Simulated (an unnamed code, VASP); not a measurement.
InAs: VASP beside the unnamed code

Contents of POSCAR:

```
InAs
1.0
    0.0000000000      2.7992535955      3.6390296741
    2.7992535955      0.0000000000      3.6390296741
    2.7992535955      2.7992535955      0.0000000000
In As
1 1
Direct
    0.0000000000      0.0000000000      0.0000000000
    0.7500000000      0.7500000000      0.7500000000
```

File INCAR.step1:

```
PREC = Accurate
ENCUT = 520
ISMEAR = 0
SIGMA = 0.03
LREAL = F
LASPH = T
NELM = 100
NBANDS = 16
GGA = PE
ALGO = Normal
EDIFF = 1E-4
LWAVE = T
LCHARG = F
```

File INCAR.step2:

```
PREC = Accurate
ENCUT = 520
EDIFF = 1E-6
ISMEAR = 0
SIGMA = 0.03
LREAL = F
LASPH = T
NELM = 100
ALGO = Normal
ISIF = 2
LWAVE = F
LCHARG = F
METAGGA = R2SCAN
LMIXTAU = T
NBANDS = 16
ISTART = 1
```

KPOINTS

```
Automatic mesh
0
Gamma
  10 10 10
```

Input for the unnamed code:

```yaml
crystal:
  lattice:
    - [0.0, 2.7992535955, 3.6390296741]
    - [2.7992535955, 0.0, 3.6390296741]
    - [2.7992535955, 2.7992535955, 0.0]
  atoms:
    - { symbol: In, position: [0.0, 0.0, 0.0] }
    - { symbol: As, position: [0.75, 0.75, 0.75] }
basis:
  ecutwfc: 500
kpoints:
  mp_grid: { grid: [10, 10, 10] }
hamiltonian:
  xc: r2scan
scf:
  occupations: { method: gaussian, width: 0.03 }
output:
  forces: true
  stress: true
  eigenvalues: true
```

Alike in both runs: task single point; functional r2SCAN; k mesh 10 × 10 × 10; occupations gaussian, width 0.03 eV; no spin polarisation.

|  | VASP | unnamed code |
| --- | --- | --- |
| version | VASP 6.6.1 | unnamed code |
| potentials or method | VASP PAW PBE potentials, release 64 (In_d, As) | scalar-relativistic, plane waves, PAW |
| plane-wave cutoff (eV) | 520 | 500 |
| valence electrons in the cell | 18 | 28 |

|  | VASP | unnamed code | unnamed code less VASP |
| --- | --- | --- | --- |
| gap on the k mesh at the Fermi level (eV) | none | none | - |
| pressure (GPa) | -0.8 | -0.8 | -0.02 |
| traceless stress, the component that is largest in VASP (GPa) | -9.57 | -9.57 | -0.007 |

VASP's potentials were made for PBE, not for r2SCAN. A gap of «none» marks a metal or a gap that the smearing closes. The functional is the same, so the differences come from potentials, cutoffs and numerics. VASP's potentials hold 18 valence electrons a cell and the unnamed code's 28, so a difference there can come from the potentials and not from the codes.

How long it took:

- unnamed code: 39 s of wall time on 1 thread of an Intel Xeon at 2.5 GHz (Skylake/Cascade Lake), started by `dft run input.yaml --threads 1 --pin off --max-ram 2560MiB --backend cpu --events-out ev --progress --plain --runs-dir out`.

Each run was timed once on a host shared with other jobs, which can slow it. A run may also have computed things that aren't shown. The unnamed code was a development build. These times show the scale of the cost.
